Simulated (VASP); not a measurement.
HfB5C2: single point with PBE

The system is HfB5C2.

```
Hf B C
1.0
     3.12332    0.00000    0.00000
    -1.56166    2.70487    0.00000
     0.00000    0.00000    8.17692
Hf B C
1 5 2
Direct
  0.00000 0.00000 0.00000
  0.33333 0.66667 0.79211
  0.66667 0.33333 0.79211
  0.00000 0.00000 0.50000
  0.66667 0.33333 0.20789
  0.33333 0.66667 0.20789
  0.00000 0.00000 0.67858
  0.00000 0.00000 0.32142
```

| Property | Result |
| --- | --- |
| Program | VASP 6.6.1 |
| Task | single point |
| Functional | PBE |
| Potentials or basis | VASP PAW PBE potentials, release 64 (Hf_pv, B, C) |
| Cutoff | 600 eV |
| k mesh | 6 × 6 × 2 |
| Occupations | gaussian, width 0.2 eV |
| Spin | no spin polarisation |

* Pressure: -0.3 GPa
* Largest force: 0.061 eV/Å
* Band gap on the k mesh: zero (an odd number of electrons rules out a gap without spin polarisation)

Forces in eV/Å, atoms in the order of the input:
```
Hf   0.000  0.000  0.000
B    0.000  0.000  0.061
B    0.000  0.000  0.061
B    0.000  0.000  0.000
B    0.000  0.000 -0.061
B    0.000  0.000 -0.061
C    0.000  0.000 -0.045
C    0.000  0.000  0.045
```

Stress tensor (GPa, compression positive):
```
-0.35  0.00  0.00
 0.00 -0.35  0.00
 0.00  0.00 -0.20
```

Levels at points of the mesh, in eV from the Fermi level:
```csv
k point,band 14,band 15,band 16,band 17,band 18,band 19,band 20,band 21
"(0.00, 0.00, 0.00)",-2.80,-2.80,-2.35,-2.35,-0.36,1.64,2.13,2.24
"(0.50, 0.00, 0.00)",-5.45,-1.65,-0.17,-0.17,0.02,0.63,1.68,1.75
"(0.00, 0.00, 0.50)",-2.36,-2.36,-2.35,-2.35,-0.11,1.48,1.48,1.82
"(0.50, 0.00, 0.50)",-4.52,-2.03,-0.87,-0.27,0.00,1.47,2.22,2.30
```

It took 42 s on 1 thread of Intel Xeon 8481C, on a shared host, peak memory 0.23 GiB.

Caveat: the k points lie up to 0.39 Å⁻¹ apart, too coarse for converged energies and pressures of a metal; spin-orbit coupling is left out, which moves the levels of the heavy elements; an odd number of electrons without spin polarisation forces a metal; a magnetic or distorted state may lie lower.
